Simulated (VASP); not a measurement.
A run of VASP 6.6.1 is set up as follows.

The input INCAR:

```
PREC = Accurate ; ENCUT = 520
EDIFF = 1E-6 ; ISMEAR = -1
SIGMA = 0.01 ; LREAL = Auto
LASPH = T ; NELM = 120
ALGO = Normal ; ISIF = 2
LWAVE = F ; LCHARG = F
GGA = PE ; NELECT = 1862.0
NBANDS = 1042 ; GGA_COMPAT = F
NCORE = 2
```

KPOINTS

```
Automatic mesh
0
Gamma
  1 1 1
```

POSCAR

```
Sn70GeO144
1.0
    0.0000000000     14.4823801000      9.7138600300
   14.4823801000      0.0000000000      9.7138600300
    9.6549200600      9.6549200600      0.0000000000
Sn O Ge
70 144 1
Direct
    0.0909986699      0.0909870695      0.1135917923
    0.2512128432      0.2512050406      0.3731839411
    0.0008472135      0.0008399633     -0.0002146748
    0.1664579944      0.1664469465      0.2473642494
    0.0838009384      0.0837923762      0.6244296090
    0.0003559931      0.0003480524      0.4985340471
[... 207 lines left out ...]
    0.8341994451      0.8341831494      0.5950399922
    0.4103261085      0.4103017341      0.6345392083
```

Potentials or basis: VASP PAW PBE potentials, release 64 (Sn_d, O, Ge_d).

Run with:

```sh
$ cat potpaw_PBE.64/Sn_d/POTCAR potpaw_PBE.64/O/POTCAR potpaw_PBE.64/Ge_d/POTCAR > POTCAR
$ mpirun -np 8 vasp_gam > vasp.out
```

(1) Estimate the largest force.

Answers

(1) 0.098 eV/Å.

Caveat: the k points lie up to 0.49 Å⁻¹ apart; the cell carries a net charge on a neutralising background, which shifts energy and pressure.

The PBE single point behind this (215 atoms in its input) needed 38 min of wall time on 8 MPI ranks of Intel Xeon Platinum 8375C (Ice Lake). The host was shared with other jobs, which can slow a run.
